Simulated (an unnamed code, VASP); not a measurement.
Two plane-wave programs on Ta4C3

```
Ta C
1.0
    -3.10327    0.00000    0.00000
    -1.55164   -2.68751    0.00000
    -0.77582   -0.44792   10.16451
Ta C
4 3
Cartesian
  -1.4442 -0.8338 1.9248
  -1.4442 -0.8338 9.5814
  0.1075 0.0620 7.0959
  -2.9958 -1.7296 4.5989
  -1.4442 -0.8338 5.8652
  -4.5475 -2.6255 0.5824
  0.1075 0.0620 3.2818
```

Alike in both runs: task single point; functional PBEsol; k mesh 14 × 14 × 4; occupations gaussian, width 0.15 eV; no spin polarisation.

```csv
,VASP,unnamed code
version,VASP 6.6.1,unnamed code
potentials or method,"VASP PAW PBE potentials, release 64 (Ta_sv_GW, C)","scalar-relativistic, plane waves, PAW"
plane-wave cutoff (eV),700,420
valence electrons in the cell,64,64
```

```tsv
	VASP	unnamed code	unnamed code less VASP
gap on the k mesh at the Fermi level (eV)	none	none	-
rms of the force components (eV/Å)	10.185	9.998	-0.1871
```

VASP's potentials were made for PBE, not for PBEsol. Atom by atom the forces differ by 0.188 eV/Å (rms over components). A gap of «none» marks a metal or a gap that the smearing closes.

Neither program's run includes spin-orbit coupling.

Run times:

|  | VASP | unnamed code |
| --- | --- | --- |
| wall time | not given | 18 s |
| run on | 1 core | 2 threads |
| processor | Intel Xeon Platinum 8488C (Sapphire Rapids) | Intel Xeon Platinum 8581C (Emerald Rapids) |
| launch command | `mpirun -np 1 vasp_std > vasp.out` | `dft run input.yaml --threads 2 --pin off --max-ram 5120MiB --backend cpu --events-out ev --progress --plain --runs-dir out` |

Each time is that of a single run on a host shared with other jobs, which can slow it. A time includes anything else that the run computed. The unnamed code was a development build. These times show the scale of the cost.
